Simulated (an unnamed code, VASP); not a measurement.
# Na2IF: VASP beside the unnamed code

```xyz
4
Lattice="1.9985 1.1538 6.4128 -1.9985 1.1538 6.4128 0.0000 -2.3077 6.4128" Properties=species:S:1:pos:R:3 pbc="T T T"
F     1.9985    1.1538    6.4128
I     0.0000    0.0000    9.6192
Na    0.0000    0.0000    5.2482
Na    0.0000    0.0000   13.9902
```

Alike in both runs: task single point; functional r2SCAN; k mesh 6 × 6 × 6; no spin polarisation.

|  | VASP | unnamed code |
| --- | --- | --- |
| version | VASP 6.6.1 | unnamed code |
| potentials or method | VASP PAW PBE potentials, release 64 (F, I, Na_pv) | plane waves, PAW |
| plane-wave cutoff (eV) | 520 | 500 |
| occupations | gaussian, width 0.01 eV | fixed |
| valence electrons in the cell | 28 | 42 |

The unnamed code gave:

* gap on the k mesh at the Fermi level (eV): 2.51
* pressure (GPa): 0.0

**Question.** Which values does VASP return?

**Answer.** gap on the k mesh at the Fermi level (eV): 2.52; pressure (GPa): -0.2.

VASP's potentials were made for PBE, not for r2SCAN. VASP's potentials hold 28 valence electrons a cell and the unnamed code's 42, so a difference there can come from the potentials and not from the codes.

Neither program's run includes spin-orbit coupling.

Time and hardware:

- unnamed code: 5.1 s of wall time on 2 threads of an Arm Neoverse V2, started by `dft run input.yaml --threads 2 --pin off --max-ram 2764MiB --backend cpu --events-out ev --progress --plain --runs-dir out`.

Each run was timed once on a shared host, so it is rough. A time includes anything else that the run computed. The unnamed code was a development build.
